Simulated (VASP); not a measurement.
Write the native input for VASP 6.6.1 that does the following.

| Quantity | Value |
| --- | --- |
| Task | single point |
| Functional | r2SCAN |
| Potentials or basis | VASP PAW PBE potentials, release 64 (Hf_pv, O) |
| Cutoff | 520 eV |
| k mesh | 12 × 12 × 1 |
| Occupations | gaussian, width 0.01 eV |
| Spin | no spin polarisation |
| Dipole correction | yes |
| Further INCAR settings | ALGO = Normal; EDIFF = 1e-06; NBANDS = 18 |

HfO2, a slab with vacuum:

```xyz
3
Lattice="3.0959 0.0000 0.0000 -1.5480 2.6812 0.0000 0.0000 0.0000 29.6841" Properties=species:S:1:pos:R:3 pbc="T T T"
Hf    0.0000    1.7874    9.0000
O     1.5480    0.8937   10.1531
O     1.5480    0.8937    7.8469
```

One way to write it, as run:

POSCAR

```
HfO2
1.0
    3.0959384661      0.0000000000      0.0000000000
   -1.5479692331      2.6811613602      0.0000000000
    0.0000000000      0.0000000000     29.6840926408
Hf O
1 2
Direct
    0.3333333333      0.6666666667      0.3031926934
    0.6666666667      0.3333333333      0.3420374680
    0.6666666667      0.3333333333      0.2643479189
```

INCAR.step1

```
ALGO = Normal
DIPOL = 0.5 0.5 0.303
EDIFF = 1E-4
ENCUT = 520
GGA = PE
IDIPOL = 3
ISMEAR = 0
LASPH = T
LCHARG = F
LDIPOL = T
LREAL = F
LWAVE = T
NBANDS = 18
NELM = 60
PREC = Accurate
SIGMA = 0.01
```

INCAR.step2

```
ALGO = Normal
DIPOL = 0.5 0.5 0.303
EDIFF = 1E-6
ENCUT = 520
IDIPOL = 3
ISIF = 2
ISMEAR = 0
ISTART = 1
LASPH = T
LCHARG = F
LDIPOL = T
LMIXTAU = T
LREAL = F
LWAVE = F
METAGGA = R2SCAN
NBANDS = 18
NELM = 60
PREC = Accurate
SIGMA = 0.01
```

KPOINTS

```
k-points
0
Gamma
  12 12 1
```

Potentials or basis: VASP PAW PBE potentials, release 64 (Hf_pv, O).

Command:

```console
$ cat potpaw_PBE.64/Hf_pv/POTCAR potpaw_PBE.64/O/POTCAR > POTCAR
$ cp INCAR.step1 INCAR
$ mpirun -np 1 vasp_std > vasp.out
$ cp INCAR.step2 INCAR
$ mpirun -np 1 vasp_std > vasp.out
```

Results of the run:

```
Largest force          : 0.175 eV/Å
Band gap on the k mesh : 2.46 eV (least direct gap 2.57 eV)
```

Caveat: the PAW data sets were made with another functional, which shifts forces and pressure a little; spin-orbit coupling is left out, which moves the levels of the heavy elements.

Wall time 5.5 min on 1 thread of Intel(R) Xeon(R) Platinum 8488C (Sapphire Rapids), on a shared host, peak memory 0.42 GiB.
